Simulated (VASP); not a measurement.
Runs of VASP 6.6.1 on Sb. The structure is that of space group P6_3/mmc (No. 194), or close to it. The cells are those of the table. This isn't the form of Sb at room conditions, which is rhombohedral.

```csv
task,cell,gap on the mesh (eV),pressure (GPa)
relaxation of shape and atoms at fixed volume,"relaxed from a = 2.906, b = 2.906, c = 4.775 Å, angles 90.0, 90.0, 120.0°, 2 atoms",none,68.1
single point,"a = 3.167, b = 3.167, c = 5.203 Å, angles 90.0, 90.0, 120.0°, 2 atoms",none,12.6
single point,"a = 3.305, b = 3.305, c = 5.430 Å, angles 90.0, 90.0, 120.0°, 2 atoms",none,0.1
single point,"a = 2.911, b = 2.911, c = 4.759 Å, angles 90.0, 90.0, 120.0°, 2 atoms",none,68.1
relaxation of shape and atoms at fixed volume,"relaxed from a = 3.167, b = 3.167, c = 5.203 Å, angles 90.0, 90.0, 120.0°, 2 atoms",none,12.6
single point,"a = 2.667, b = 2.667, c = 4.168 Å, angles 90.0, 90.0, 120.0°, 2 atoms",none,(a)
```

Alike in all rows: level LDA; potentials or basis VASP PAW LDA potentials, release 64 (Sb); no spin polarisation; k mesh 14 × 14 × 8; cutoff (eV) 500; smearing fermi-dirac 0.05 eV.

Q: Fill in the values left out.

A: (a) 252.0.

Caveats: spin-orbit coupling is left out, which moves the levels of the heavy elements; the cell stands under pressure (at least some runs).

A k mesh can miss the band edges, and the runs leave out spin-orbit coupling on Sb.

A gap of «none» marks levels without a gap at the run's occupations.

Wall-clock times with 2 atoms in the input: LDA single point (4 runs), 21 to 26 s each; LDA cell relaxation (2 runs), 28 to 41 s each. They ran on one MPI rank of Intel Xeon (Emerald Rapids) or Intel Xeon 8481C. Launch command: `mpirun -np 1 vasp_std > vasp.out`. This isn't a like-for-like benchmark. The hosts were shared with other jobs.
